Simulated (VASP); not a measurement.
Write the native input for VASP 6.6.1 that does the following.

* Task: single point
* Functional: r2SCAN
* Potentials or basis: VASP PAW PBE potentials, release 64 (W_sv, C)
* Cutoff: 520 eV
* k mesh: 18 × 18 × 18
* Occupations: gaussian, width 0.15 eV
* Spin: no spin polarisation
* Dipole correction: no
* Further INCAR settings: ALGO = Normal; EDIFF = 1e-07; NBANDS = 16

The system is WC.

```xyz
2
Lattice="0.0000 2.1927 2.1927 2.1927 0.0000 2.1927 2.1927 2.1927 0.0000" Properties=species:S:1:pos:R:3 pbc="T T T"
W     0.0000    0.0000    0.0000
C     2.1927    2.1927    1.8927
```

This cell differs from its parent crystal: atom 2 (C) moved by (+0.000, -0.300) A along [1 1 0] and z.

These files were run (other wordings do the same):

POSCAR

```
WC
1.0
    0.0000000000      2.1926840000      2.1926840000
    2.1926840000      0.0000000000      2.1926840000
    2.1926840000      2.1926840000      0.0000000000
W C
1 1
Direct
    0.0000000000      0.0000000000      0.0000000000
    0.4315906898      0.4315906898      0.5684093102
```

INCAR.step1

```
SYSTEM = WC
PREC = Accurate ; ENCUT = 520
ISMEAR = 0 ; SIGMA = 0.15
LREAL = .FALSE. ; LASPH = .TRUE.
NELM = 80 ; NBANDS = 16
GGA = PE ; ALGO = Normal
EDIFF = 1E-4 ; LWAVE = .TRUE.
LCHARG = .FALSE.
```

INCAR.step2

```
SYSTEM = WC
PREC = Accurate ; ENCUT = 520
EDIFF = 1E-7 ; ISMEAR = 0
SIGMA = 0.15 ; LREAL = .FALSE.
LASPH = .TRUE. ; NELM = 80
ALGO = Normal ; ISIF = 2
LWAVE = .FALSE. ; LCHARG = .FALSE.
METAGGA = R2SCAN ; LMIXTAU = .TRUE.
NBANDS = 16 ; ISTART = 1
```

KPOINTS

```
Automatic mesh
0
G
  18 18 18
  0 0 0
```

Potentials or basis: VASP PAW PBE potentials, release 64 (W_sv, C).

The run is started by

```sh
$ cat potpaw_PBE.64/W_sv/POTCAR potpaw_PBE.64/C/POTCAR > POTCAR
$ cp INCAR.step1 INCAR
$ mpirun -np 1 vasp_std > vasp.out
$ cp INCAR.step2 INCAR
$ mpirun -np 1 vasp_std > vasp.out
```

It gave:

```json
{
 "Pressure": "12.1 GPa",
 "Largest force": "3.153 eV/Å",
 "Band gap on the k mesh": "zero (bands 9 and 10 overlap by 3.24 eV)"
}
```

Caveat: the cell differs from its parent crystal (atom 2 (C) moved by (+0.000, -0.300) A along [1 1 0] and z); the stress differs along the axes, from -4 to 44 GPa; the PAW data sets were made with another functional, which shifts forces and pressure a little; spin-orbit coupling is left out, which moves the levels of the heavy elements.

Run time: 2.8 min on 1 thread of Intel(R) Xeon(R) 6975P-C (Granite Rapids), with other jobs on the host, peak memory 0.28 GiB.
